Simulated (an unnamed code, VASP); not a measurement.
# Two plane-wave programs on YbFe3

File INCAR:

```
SYSTEM = YbFe3
PREC     = Accurate       ! precision mode
ENCUT    = 520            ! plane-wave cutoff, eV
EDIFF    = 1E-6           ! SCF threshold, eV
ISMEAR   = 0              ! smearing method
SIGMA    = 0.05           ! smearing width, eV
LREAL    = .FALSE.        ! projectors in reciprocal space
LASPH    = .TRUE.         ! aspherical terms in the spheres
NELM     = 150            ! most SCF steps
ALGO     = Normal         ! electronic algorithm
ISIF     = 2              ! what is computed and relaxed
LWAVE    = .FALSE.        ! write WAVECAR
LCHARG   = .FALSE.        ! write CHGCAR
ISPIN    = 2              ! spin polarisation
MAGMOM   = 0 2.73 2.73 2.73 ! initial moments
LORBIT   = 11             ! projections on sites
LMAXMIX  = 6              ! l up to which the mixer works
GGA      = PE             ! functional
NBANDS   = 36             ! bands
```

The input KPOINTS:

```
regular mesh
0
G
  8 8 8
  0 0 0
```

The input POSCAR:

```
YbFe3
1.0
    3.9667262329      0.0000000000      0.0000000000
    0.0000000000      3.9667262329      0.0000000000
    0.0000000000      0.0000000000      3.9667262329
Yb Fe
1 3
Direct
    0.0000000000      0.0000000000      0.0000000000
    0.0000000000      0.5000000000      0.5000000000
    0.5000000000      0.5000000000      0.0000000000
    0.5000000000      0.0000000000      0.5000000000
```

Input for the unnamed code:

```yaml
crystal:
  lattice:
    - [3.9667262329, 0.0, 0.0]
    - [0.0, 3.9667262329, 0.0]
    - [0.0, 0.0, 3.9667262329]
  atoms:
    - { symbol: Yb, position: [0.0, 0.0, 0.0] }
    - { symbol: Fe, position: [0.0, 0.5, 0.5], spin: 2.73 }
    - { symbol: Fe, position: [0.5, 0.5, 0.0], spin: 2.73 }
    - { symbol: Fe, position: [0.5, 0.0, 0.5], spin: 2.73 }
basis:
  ecutwfc: 420
  ecutrho_ratio: 4
kpoints:
  mp_grid: { grid: [8, 8, 8] }
hamiltonian:
  xc: pbe
scf:
  occupations: { method: gaussian, width: 0.05 }
output:
  forces: true
  stress: true
  eigenvalues: true
  populations: true
  write_density: true
  write_potential: true
  elf: true
  volumetric_format: npy
magnetization:
  spin_polarized: true
```

Alike in both runs: task single point; functional PBE; k mesh 8 × 8 × 8; occupations gaussian, width 0.05 eV; collinear spin.

|  | VASP | unnamed code |
| --- | --- | --- |
| version | VASP 6.6.1 | unnamed code |
| potentials or method | VASP PAW PBE potentials, release 64 (Yb, Fe) | scalar-relativistic, plane waves, PAW |
| plane-wave cutoff (eV) | 520 | 420 |
| valence electrons in the cell | 48 | 72 |

VASP gave:

| Quantity | Value |
| --- | --- |
| gap on the k mesh at the Fermi level (eV) | none |
| pressure (GPa) | -3.9 |
| net moment per atom (μB) | 1.87 |
| size of the moment on the site where the two differ most (μB) | 0.24 |

**Question.** What did the unnamed code give for the same quantities?

**Answer.** gap on the k mesh at the Fermi level (eV): none; pressure (GPa): -3.8; net moment per atom (μB): 1.88; size of the moment on the site where the two differ most (μB): 0.33.

Site moments also hang on the region over which each program counts them. A gap of «none» marks a metal or a gap that the smearing closes. VASP's potentials hold 48 valence electrons a cell and the unnamed code's 72, so a difference there can come from the potentials and not from the codes.

Spin-orbit coupling is off throughout.

Cost of the runs:

- unnamed code: 30 s of wall time on 2 threads of an Arm Neoverse V2, started by `dft run input.yaml --threads 2 --pin off --max-ram 2662MiB --backend cpu --events-out ev --progress --plain --runs-dir out`.

Each run was timed once on a shared host, so it is rough. A time includes anything else that the run computed. The unnamed code was a development build. These times show the scale of the cost.
